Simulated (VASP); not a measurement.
# Cu (I4/mmm) in VASP: single point with PBEsol

Aim: the single point of Cu with PBEsol.

Everything below comes from runs of VASP 6.6.1. Logs are shortened: lines on timing, memory, paths and dates and some standing lists are left out, and cuts for length are marked.

## Step 1: The cell of the first run

Symmetry: I4/mmm, No. 139, tetragonal system. The conventional cell has a = 2.905 Å, b = 2.905 Å, c = 2.695 Å, α = 90.00°, β = 90.00°, γ = 90.00°. Cu (site symmetry 4/mmm) has 14 Cu at 2.46 to 2.91 Å within 3.2 Å.

## Step 2: Single point, PBEsol

Input file INCAR:

```
SYSTEM = Cu
PREC = Accurate
ENCUT = 600
EDIFF = 1E-6
ISMEAR = -1
SIGMA = 0.15
LREAL = .False.
LASPH = .True.
NELM = 120
ALGO = Normal
ISIF = 2
LWAVE = .False.
LCHARG = .True.
GGA = PS
LELF = .True.
LVHAR = .True.
NBANDS = 12
GGA_COMPAT = .False.
```

Input file KPOINTS:

```
Automatic mesh
0
Gamma
  14 14 14
  0 0 0
```

Input file POSCAR:

```
Cu
1.0
   -1.4525159294      1.4525159294      1.3472591521
    1.4525159294     -1.4525159294      1.3472591521
    1.4525159294      1.4525159294     -1.3472591521
Cu
1
Direct
    0.0000000000      0.0000000000      0.0000000000
```

Potentials or basis: VASP PAW PBE potentials, release 64 (Cu).

Launch:

```console
$ cat potpaw_PBE.64/Cu/POTCAR > POTCAR
$ mpirun -np 1 vasp_std > vasp.out
```

OUTCAR:

```text
SYSTEM = Cu
   PREC = Accurate
   ENCUT = 600
   EDIFF = 1E-6
   ISMEAR = -1
   LREAL = .False.
   LASPH = .True.
   NELM = 120
   ISIF = 2
   GGA = PS

 ion  position               nearest neighbor table
   1  0.000  0.000  0.000-

  LATTYP: Found a body centered tetragonal cell.
 ALAT       =     2.9050318588
 C/A-ratio  =     0.9275348551

  Lattice vectors:

 A1 = (  -1.4525159294,   1.4525159294,   1.3472591521)
 A2 = (   1.4525159294,  -1.4525159294,   1.3472591521)
 A3 = (   1.4525159294,   1.4525159294,  -1.3472591521)

Analysis of symmetry for initial positions (statically):
=====================================================================
 Subroutine PRICEL returns:
 Original cell was already a primitive cell.

 Routine SETGRP: Setting up the symmetry group for a
 body centered tetragonal supercell.

 Subroutine GETGRP returns: Found 16 space group operations
 (whereof 16 operations were pure point group operations)
 out of a pool of 16 trial point group operations.

The static configuration has the point symmetry D_4h.

Analysis of symmetry for dynamics (positions and initial velocities):
=====================================================================
 Subroutine PRICEL returns:
 Original cell was already a primitive cell.

 Routine SETGRP: Setting up the symmetry group for a
 body centered tetragonal supercell.

 Subroutine GETGRP returns: Found 16 space group operations
 (whereof 16 operations were pure point group operations)
 out of a pool of 16 trial point group operations.

The dynamic configuration has the point symmetry D_4h.

 Subroutine INISYM returns: Found 16 space group operations
 (whereof 16 operations are pure point group operations),
 and found     1 'primitive' translations

----------------------------------------------------------------------------------------

                                     Primitive cell

  volume of cell :      11.3698

  direct lattice vectors                    reciprocal lattice vectors
    -1.452515929  1.452515929  1.347259152     0.000000000  0.344230304  0.371123847
     1.452515929 -1.452515929  1.347259152     0.344230304  0.000000000  0.371123847
     1.452515929  1.452515929 -1.347259152     0.344230304  0.344230304  0.000000000

  length of vectors
     2.456565137  2.456565137  2.456565137     0.506189107  0.506189107  0.486815165

  position of ions in fractional coordinates (direct lattice)
     0.000000000  0.000000000  0.000000000

  ion indices of the primitive-cell ions
   primitive index   ion index
                 1           1

----------------------------------------------------------------------------------------

 KPOINTS: Automatic mesh

Automatic generation of k-mesh.
 Grid dimensions read from file:
 generate k-points for:   14   14   14

 Generating k-lattice:

  Cartesian coordinates                     Fractional coordinates (reciprocal lattice)
     0.000000000  0.024587879  0.026508846     0.071428571  0.000000000 -0.000000000
     0.024587879  0.000000000  0.026508846     0.000000000  0.071428571 -0.000000000
     0.024587879  0.024587879  0.000000000     0.000000000  0.000000000  0.071428571

  Length of vectors
     0.036156365  0.036156365  0.034772512

  Shift w.r.t. Gamma in fractional coordinates (k-lattice)
     0.000000000  0.000000000  0.000000000

 Subroutine IBZKPT returns following result:
 ===========================================

 Found    244 irreducible k-points:

 Following reciprocal coordinates:
            Coordinates               Weight
  0.000000  0.000000  0.000000      1.000000
  0.071429  0.000000 -0.000000      8.000000
  0.142857  0.000000 -0.000000      8.000000
  0.214286  0.000000 -0.000000      8.000000
  0.285714  0.000000 -0.000000      8.000000
  0.357143  0.000000 -0.000000      8.000000
[... 16 lines left out ...]
  0.214286  0.142857 -0.000000     16.000000
  0.285714  0.142857 -0.000000     16.000000
 [... further k-points ...]
   k-points           NKPTS =    244   k-points in BZ     NKDIM =    244   number of bands    NBANDS=     12
   number of dos      NEDOS =    301   number of ions     NIONS =      1
   total plane-waves  NPLWV =   8000
   dimension x,y,z NGX =    20 NGY =   20 NGZ =   20
   dimension x,y,z NGXF=    40 NGYF=   40 NGZF=   40
   ions per type =               1
   NGX,Y,Z   is equivalent  to a cutoff of  13.53, 13.53, 13.53 a.u.
   NGXF,Y,Z  is equivalent  to a cutoff of  27.07, 27.07, 27.07 a.u.
 SYSTEM =  Cu
   PREC   = accura    normal or accurate (medium, high low for compatibility)
   ISTART =      0    job   : 0-new  1-cont  2-samecut
   ICHARG =      2    charge: 1-file 2-atom 10-const
   ISPIN  =      1    spin polarized calculation?
   LNONCOLLINEAR =      F non collinear calculations
   LSORBIT =      F    spin-orbit coupling
   LASPH  =      T    aspherical Exc in radial PAW
   ENCUT  =  600.0 eV  44.10 Ry    6.64 a.u.   4.91  4.91  4.91*2*pi/ulx,y,z
   NELM   =    120;   NELMIN=  2; NELMDL= -5     # of ELM steps
   EDIFF  = 0.1E-05   stopping-criterion for ELM
   LREAL  =      F    real-space projection
   EDIFFG = 0.1E-04   stopping-criterion for IOM
   NSW    =      0    number of steps for IOM
   IBRION =     -1    ionic relax: 0-MD 1-quasi-New 2-CG
   NFREE  =      0    steps in history (QN), initial steepest desc. (CG)
   ISIF   =      2    stress and relaxation
   ISYM   =      2    0-nonsym 1-usesym 2-fastsym
   POTIM  = 0.5000    time-step for ionic-motion
   TEBEG  =    0.0;   TEEND  =   0.0 temperature during run
   PSTRESS=    0.0 pullay stress
   NELECT =      11.0000    total number of electrons
   NUPDOWN=      -1.0000    fix difference up-down
   EMIN   =  10.00;   EMAX   =-10.00  energy-range for DOS
   EFERMI =   0.00;   METHOD = LEGACY
   ISMEAR =    -1;   SIGMA  =   0.15  broadening in eV -4-tet -1-fermi 0-gaus
   EFERMI_NEDOS =   21; number of points for ismear=-14 and -15
   IALGO  =     38    algorithm
   IMIX   =      4    mixing-type and parameters
     AMIX     =   0.40;   BMIX     =  1.00
     AMIX_MAG =   1.60;   BMIX_MAG =  1.00
  volume/ion in A,a.u.               =      11.37        76.73
  Fermi-wavevector in a.u.,A,eV,Ry     =   1.619154  3.059757 35.669833  2.621659
  Thomas-Fermi vector in A             =   2.713301
   LORBIT       =      0    0 simple, 1 ext, 2 COOP (PROOUT), +10 PAW based schemes
   GGA     = PS    functional components
   LHFCALC =     F    Hartree Fock is set to
   AEXX    =    0.0000 exact exchange contribution
   IVDW    =     0    specifies the selected vdW correction
   LEPSILON=     F    determine dielectric tensor
   LRPA    =     F    only Hartree local field effects (RPA)
 non-spin polarized calculation
  energy-cutoff  :      600.00
  volume of cell :       11.37
 maximum number of plane-waves:       400
   NGX =  9   NGY =  9   NGZ =  9

 number of electron      11.0000011 magnetization

 Free energy of the ion-electron system (eV)
  ---------------------------------------------------
  ext. energy  EPLUGINS =         0.00000000
  ---------------------------------------------------
  free energy    TOTEN  =        -4.27962558 eV

  energy without entropy =       -4.25334960  energy(sigma->0) =       -4.26648759

 E-fermi :   7.8897     XC(G=0): -13.1327

 val. band max:        7.8697477564   @ k =   0.5000   0.2143   0.1429
 cond. band min:       7.8946025495   @ k =  -0.2857  -0.2857   0.2857
 fundamental gap:      0.0248547931
 Fermi energy:         7.8897062373

 k-point     1 :       0.0000    0.0000    0.0000
  band No.  band energies     occupation
      1      -1.7982      2.00000
      2       4.4492      2.00000
      3       4.7705      2.00000
      4       4.7705      2.00000
      5       5.5246      2.00000
      6       5.8708      2.00000
      7      32.4175      0.00000
      8      32.4175      0.00000
      9      34.5600      0.00000
     10      36.6289      0.00000
     11      36.6514      0.00000
     12      36.9614      0.00000

 k-point     2 :       0.0714    0.0000   -0.0000
  band No.  band energies     occupation
      1      -1.5904      2.00000
      2       4.4650      2.00000
      3       4.7617      2.00000
      4       4.7918      2.00000
      5       5.5314      2.00000
      6       5.8389      2.00000
      7      31.4061      0.00000
      8      31.8631      0.00000
      9      32.7810      0.00000
     10      34.8651      0.00000
     11      35.5485      0.00000
     12      36.2180      0.00000

 k-point     3 :       0.1429    0.0000   -0.0000
  band No.  band energies     occupation
      1      -0.9800      2.00000
      2       4.4154      2.00000
      3       4.7203      2.00000
      4       4.9521      2.00000
      5       5.5591      2.00000
      6       5.7729      2.00000
      7      28.1482      0.00000
      8      30.5281      0.00000
      9      30.7319      0.00000
     10      32.6885      0.00000
     11      34.2564      0.00000
     12      36.5878      0.00000
[... 286 lines left out ...]
 k-point    23 :       0.2143    0.1429   -0.0000
  band No.  band energies     occupation
      1       1.7007      2.00000
      2       4.1369      2.00000
      3       4.3456      2.00000
      4       5.5480      2.00000
      5       5.9439      2.00000
      6       6.1263      1.99998
      7      20.6009      0.00000
      8      22.8823      0.00000
      9      26.5428      0.00000
     10      32.2979      0.00000
     11      35.2945      0.00000
     12      37.2093      0.00000

 k-point    24 :       0.2857    0.1429   -0.0000
  band No.  band energies     occupation
      1       2.5805      2.00000
      2       3.9719      2.00000
      3       4.5850      2.00000
      4       5.5857      2.00000
      5       6.0541      1.99999
      6       6.9321      1.99663
      7      17.1665      0.00000
      8      21.6562      0.00000
      9      25.6108      0.00000
     10      31.7560      0.00000
     11      35.8608      0.00000
     12      37.5715      0.00000

 [... further k-points ...]
[... 5 lines left out ...]
  --------------------------------------------------------------------------------------
  -------------------------------------------------------------------------------------
  Total        0.0576757      0.0576757      0.0607011      0.0000000      0.0000000     -0.0000000
  in kB        8.1273763      8.1273763      8.5537078      0.0000000      0.0000000     -0.0000000
  external PRESSURE =       8.2694868 kB  Pullay stress =       0.0000000 kB

 VOLUME and BASIS-vectors are now :
 -----------------------------------------------------------------------------
  energy-cutoff  :      600.00
  volume of cell :       11.37
      direct lattice vectors                 reciprocal lattice vectors
    -1.452515929  1.452515929  1.347259152     0.000000000  0.344230304  0.371123847
     1.452515929 -1.452515929  1.347259152     0.344230304  0.000000000  0.371123847
     1.452515929  1.452515929 -1.347259152     0.344230304  0.344230304  0.000000000

 POSITION                                       TOTAL-FORCE (eV/Angst)
 -----------------------------------------------------------------------------------
      0.00000      0.00000      0.00000         0.000000      0.000000      0.000000
 -----------------------------------------------------------------------------------
    total drift:                                0.000000     -0.000000      0.000000

  FREE ENERGIE OF THE ION-ELECTRON SYSTEM (eV)
  ---------------------------------------------------
  free  energy   TOTEN  =        -4.2796255770 eV

  energy  without entropy=       -4.2533496010  energy(sigma->0) =       -4.26648759
```

It used 36 s of CPU time on 1 thread of Intel Xeon 8481C, with other jobs on the host.

What came out:

- Free energy: -4.2796 eV
- Pressure: 0.8 GPa
- Band gap on the k mesh: zero (an odd number of electrons rules out a gap without spin polarisation)

Caveat: the PAW data sets were made with another functional, which shifts forces and pressure a little.

The gap in the log of VASP goes by the Fermi energy; the results here count the filled bands.